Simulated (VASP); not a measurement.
# Si16C15 (a cell with a defect) in VASP: a series of runs, part 2 of 2

VASP 6.6.1. Earlier steps stand in the parts before.

## Step 3: Single point, LDA

File INCAR:

```
SYSTEM = Si16C15
PREC = Accurate ; ENCUT = 520
EDIFF = 1E-6 ; ISMEAR = -1
SIGMA = 0.01 ; LREAL = Auto
LASPH = .True. ; NELM = 120
ALGO = Normal ; ISIF = 2
LWAVE = .False. ; LCHARG = .False.
GGA = CA ; NBANDS = 83
GGA_COMPAT = .False.
```

File KPOINTS:

```
Automatic mesh
0
Gamma
  1 1 1
  0.25 0.25 0.25
```

File POSCAR:

```
Si16C15
1.0
    6.1879230300      0.0000000600      0.0000000000
   -3.0939615600      5.3588985100      0.0000000000
    0.0000000000      0.0000000000     10.1287833600
Si C
16 15
Direct
    0.3455696000      0.1789957000      0.9377224100
    0.1587555200      0.3231578200      0.4396405000
   -0.0005132000     -0.0166314700      0.7066885000
    0.0011729900      0.0074635100      0.1885576300
    0.3389532400      0.6735610000      0.9340162100
    0.1608542500      0.8269571300      0.4393634000
   -0.0195003100      0.4728047200      0.6834892900
   -0.0016083300      0.5075371300      0.1849678300
    0.8373642800      0.1781916500      0.9395424700
    0.6587291000      0.3266054200      0.4349259500
    0.4947056300     -0.0114405300      0.6876161700
    0.4985675300      0.0019912500      0.1877665000
    0.8602940700      0.7073887300      0.9241968600
    0.6608284600      0.8254914100      0.4395491200
    0.5034661500      0.4764020300      0.6842686000
    0.5039804400      0.5074526600      0.1843610400
    0.3342582500      0.1565120900      0.7526190700
    0.1640434600      0.3397083200      0.2492201300
   -0.0097374000     -0.0177988200      0.5099235100
    0.0135169100      0.0242902400      0.0045787000
    0.3270544100      0.6547799300      0.7475544700
    0.1641702800      0.8384008300      0.2513312900
   -0.0085111200      0.4900063500      0.4990261100
    0.0047455900      0.5173709300     -0.0053561400
    0.8264020600      0.1511750300      0.7533012400
    0.6641493100      0.3368658600      0.2477323500
    0.4958668600     -0.0064604300      0.5007491200
    0.5035869300      0.0064267000      0.0014896900
    0.6665429300      0.8379522700      0.2513064400
    0.4909238900      0.4886316600      0.4984249000
    0.5164719200      0.5179927700     -0.0069290300
```

Potentials or basis: VASP PAW LDA potentials, release 64 (Si, C).

Started as:

```
cat potpaw_LDA.64/Si/POTCAR potpaw_LDA.64/C/POTCAR > POTCAR
mpirun -np 1 vasp_std > vasp.out
```

OUTCAR:

```text
SYSTEM = Si16C15
   PREC = Accurate
   ENCUT = 520
   EDIFF = 1E-6
   ISMEAR = -1
   LREAL = Auto
   LASPH = .True.
   NELM = 120
   ISIF = 2
   GGA = CA

 ion  position               nearest neighbor table
   1  0.346  0.179  0.938-  17 1.88  28 1.89  31 1.90  20 1.91  13 2.96   3 2.99  15 3.02   9 3.05
                            16 3.06   5 3.08  12 3.09   5 3.11  11 3.12   4 3.14   9 3.14
   2  0.159  0.323  0.440-  30 1.88  23 1.89  18 1.93  19 1.96   7 3.03   4 3.05   6 3.08  14 3.08
                            10 3.08  15 3.09  10 3.11  14 3.11   6 3.11
   3  0.999  0.983  0.707-  17 1.85  25 1.89  19 1.99  13 2.65   1 2.99   9 3.04  11 3.05  15 3.09
[... 743 lines left out ...]
  in kB     -108.8661042    -72.8981304    -75.1874560     -1.2476827     41.4574563      2.3181649
  external PRESSURE =     -85.6505635 kB  Pullay stress =       0.0000000 kB

 VOLUME and BASIS-vectors are now :
 -----------------------------------------------------------------------------
  energy-cutoff  :      520.00
  volume of cell :      335.88
      direct lattice vectors                 reciprocal lattice vectors
     6.187923030  0.000000060  0.000000000     0.161605112  0.093302757  0.000000000
    -3.093961560  5.358898510  0.000000000    -0.000000002  0.186605511  0.000000000
     0.000000000  0.000000000 10.128783360     0.000000000  0.000000000  0.098728541

 POSITION                                       TOTAL-FORCE (eV/Angst)
 -----------------------------------------------------------------------------------
      1.58455      0.95922      9.49799        -0.039279      0.163904      0.200382
     -0.01747      1.73177      4.45302        -0.075990     -0.105386      0.031866
      3.14224      5.26977      7.15789        -0.529136      0.143188     -0.341588
     -0.01583      0.04000      1.90986        -0.057551     -0.005943      0.076582
      0.01344      3.60955      9.46045        -0.070827      0.010122     -0.126422
     -1.56322      4.43158      4.45022         0.096578     -0.109979      0.020414
[... 23 lines left out ...]
      1.52599      2.61853      5.04844         0.088433      0.111138      0.039592
      1.59324      2.77587     10.05860         0.110044     -0.032236      0.071644
 -----------------------------------------------------------------------------------
    total drift:                                0.021975     -0.021467     -0.031037

  FREE ENERGIE OF THE ION-ELECTRON SYSTEM (eV)
  ---------------------------------------------------
  free  energy   TOTEN  =      -256.5131762057 eV

  energy  without entropy=     -256.5130660602  energy(sigma->0) =     -256.51312113
```

OSZICAR:

```text
N       E                     dE             d eps       ncg     rms          rms(c)
DAV:   1     0.352532132494E+03    0.35253E+03   -0.56135E+04   996   0.134E+03
DAV:   2    -0.242955408027E+03   -0.59549E+03   -0.56832E+03  1222   0.233E+02
DAV:   3    -0.283801622399E+03   -0.40846E+02   -0.40481E+02  1224   0.589E+01
DAV:   4    -0.284791170573E+03   -0.98955E+00   -0.98653E+00  1256   0.101E+01
DAV:   5    -0.284812919344E+03   -0.21749E-01   -0.21726E-01  1240   0.152E+00    0.338E+01
DAV:   6    -0.257351248661E+03    0.27462E+02   -0.96653E+01  1144   0.240E+01    0.154E+01
DAV:   7    -0.256809839874E+03    0.54141E+00   -0.76213E+00  1272   0.744E+00    0.642E+00
DAV:   8    -0.256558691112E+03    0.25115E+00   -0.51543E-01  1176   0.205E+00    0.250E+00
DAV:   9    -0.256513407308E+03    0.45284E-01   -0.96014E-02  1200   0.956E-01    0.355E-01
DAV:  10    -0.256513157034E+03    0.25027E-03   -0.10443E-02  1184   0.288E-01    0.232E-01
DAV:  11    -0.256513181141E+03   -0.24107E-04   -0.93888E-04  1240   0.979E-02    0.112E-01
DAV:  12    -0.256513175478E+03    0.56629E-05   -0.15703E-04  1352   0.450E-02    0.348E-02
DAV:  13    -0.256513177063E+03   -0.15855E-05   -0.44979E-05  1176   0.215E-02    0.112E-02
DAV:  14    -0.256513176206E+03    0.85774E-06   -0.49245E-06  1008   0.735E-03
   1 F= -.25651318E+03 E0= -.25651312E+03  d E =-.110145E-03
```

Run time: 6.2 min. Hardware: 1 thread of Intel Xeon 8481C, shared host; peak memory 0.38 GiB.

Results:

* Free energy: -256.5132 eV
* Pressure: -8.6 GPa
* Largest force: 0.650 eV/Å
* Band gap on the k mesh: 0.12 eV

Forces in eV/Å, atoms in the order of the input:
```
Si  -0.039  0.164  0.200
Si  -0.076 -0.105  0.032
Si  -0.529  0.143 -0.342
Si  -0.058 -0.006  0.077
Si  -0.071  0.010 -0.126
Si   0.097 -0.110  0.020
Si   0.216  0.165  0.230
Si  -0.139  0.062 -0.004
Si  -0.145  0.069 -0.159
Si   0.220 -0.053 -0.039
Si   0.291 -0.287  0.001
Si  -0.094  0.074 -0.015
Si  -0.347 -0.268  0.258
Si   0.088 -0.002  0.039
Si  -0.517  0.394 -0.023
Si  -0.123  0.027 -0.044
C    0.020 -0.063  0.131
C    0.336 -0.021  0.008
C   -0.058  0.106  0.001
C    0.109 -0.026 -0.098
C    0.118 -0.103 -0.158
C    0.155 -0.088  0.000
C    0.013  0.022 -0.143
C    0.083 -0.096  0.013
C   -0.023  0.063  0.041
C    0.163 -0.083 -0.002
C   -0.130  0.052  0.014
C    0.091 -0.035  0.014
C    0.151 -0.083 -0.036
C    0.088  0.111  0.040
C    0.110 -0.032  0.072
```

Stress tensor (GPa, compression positive):
```
-10.89  -0.12   0.23
 -0.12  -7.29   4.15
  0.23   4.15  -7.52
```

Caveat: the k points lie up to 0.59 Å⁻¹ apart.
